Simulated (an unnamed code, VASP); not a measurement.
## One calculation of SiC, two programs

```xyz
2
Lattice="0.0174 2.1741 2.1566 2.1741 0.0174 2.1566 2.1915 2.1915 0.0000" Properties=species:S:1:pos:R:3 pbc="T T T"
Si    0.0000    0.0000    0.0000
C     1.0958    1.0958    1.0783
```

Change from the starting cell: strained cell.

Alike in both runs: task relaxation of the atoms; functional PBEsol; k mesh 10 × 10 × 10; occupations gaussian, width 0.02 eV; no spin polarisation.

|  | VASP | unnamed code |
| --- | --- | --- |
| version | VASP 6.6.1 | unnamed code |
| potentials or method | VASP PAW PBE potentials, release 64 (Si, C) | scalar-relativistic, plane waves, PAW |
| plane-wave cutoff (eV) | 520 | 600 |
| valence electrons in the cell | 8 | 8 |

```csv
,VASP,unnamed code,unnamed code less VASP
"gap on the k mesh at the Fermi level, each at its own relaxed structure (eV)",1.09,1.10,+0.011
```

VASP's potentials were made for PBE, not for PBEsol. The unnamed code's warnings: stress scf threshold loose.

Time and hardware:

- unnamed code: 7.5 s of wall time on 2 threads of an Intel Xeon at 2.3 GHz, started by `dft run input.yaml --threads 2 --pin off --max-ram 6144MiB --backend cpu --events-out ev --progress --plain --runs-dir out`.

Each run was timed once on a shared host, so it is rough. The unnamed code's time covers its whole relaxation, of 4 steps. The unnamed code was a development build. These times show the scale of the cost.
